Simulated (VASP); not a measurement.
A run of VASP 6.6.1 is set up as follows.

The input INCAR:

```
SYSTEM = Zr
PREC = Accurate ; ENCUT = 500
EDIFF = 1E-6 ; ISMEAR = 0
SIGMA = 0.1 ; LREAL = .FALSE.
LASPH = .TRUE. ; NELM = 120
ALGO = Normal ; ISIF = 2
LWAVE = .FALSE. ; LCHARG = .FALSE.
GGA = PE ; IVDW = 12
NBANDS = 19 ; GGA_COMPAT = .FALSE.
```

KPOINTS

```
regular mesh
0
G
  8 8 5
  0 0 0
```

File POSCAR:

```
Zr
1.0
    3.2320000000      0.0000000000      0.0000000000
   -1.6160000000      2.7989941000      0.0000000000
    0.0000000000      0.0000000000      5.1470000000
Zr
2
Direct
    0.3333333300      0.6666666700      0.2500000000
    0.6666666700      0.3333333300      0.7500000000
```

Potentials or basis: VASP PAW PBE potentials, release 64 (Zr_sv).

The run is started by

```sh
$ cat potpaw_PBE.64/Zr_sv/POTCAR > POTCAR
$ mpirun -np 1 vasp_std > vasp.out
```

Task: What does it give for the band gap on the k mesh?

Result: Zero (bands 12 and 13 overlap by 1.12 eV).

Task: Estimate the dispersion energy per atom.

Result: -0.528 eV.

Stress tensor (GPa, compression positive):
```
-3.56  0.00  0.00
 0.00 -3.56  0.00
 0.00  0.00 -2.43
```

Caveat: three body term missing; the cell stands under tension.

The PBE+D3(BJ) single point behind this (2 atoms in its input) took 21 s on one MPI rank of Intel Xeon 8481C. The host was shared with other jobs, which can slow a run.
